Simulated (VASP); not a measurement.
Si4IrPd, 12 atoms in the cell. The typed cell holds 12 atoms: a = 4.039 Å, b = 5.799 Å, c = 8.111 Å, α = 90.00°, β = 90.06°, γ = 90.06°. 

| Property | Result |
| --- | --- |
| Program | VASP 6.6.1 |
| Task | single point |
| Functional | PBE |
| Potentials or basis | VASP PAW PBE potentials, release 64 (Si, Pd, Ir) |
| Cutoff | 500 eV |
| k mesh | 6 × 4 × 4 |
| Occupations | gaussian, width 0.2 eV |
| Spin | no spin polarisation |
| Dipole correction | no |
| Further INCAR settings | ALGO = Normal; EDIFF = 1e-06; NBANDS = 47 |

Potentials or basis: VASP PAW PBE potentials, release 64 (Si, Pd, Ir).

Launch:

```console
$ cat potpaw_PBE.64/Si/POTCAR potpaw_PBE.64/Pd/POTCAR potpaw_PBE.64/Ir/POTCAR > POTCAR
$ mpirun -np 1 vasp_std > vasp.out
```

Hardware: 1 thread of Oxide Virtual Turin-like Processor, with other jobs on the host.

Problem. How long does it take, and how much memory?

Solution. Run time: 7.6 min on 1 thread of Oxide Virtual Turin-like Processor (shared host), peak memory 0.47 GiB. Counts: scf iterations 16, k points 52.
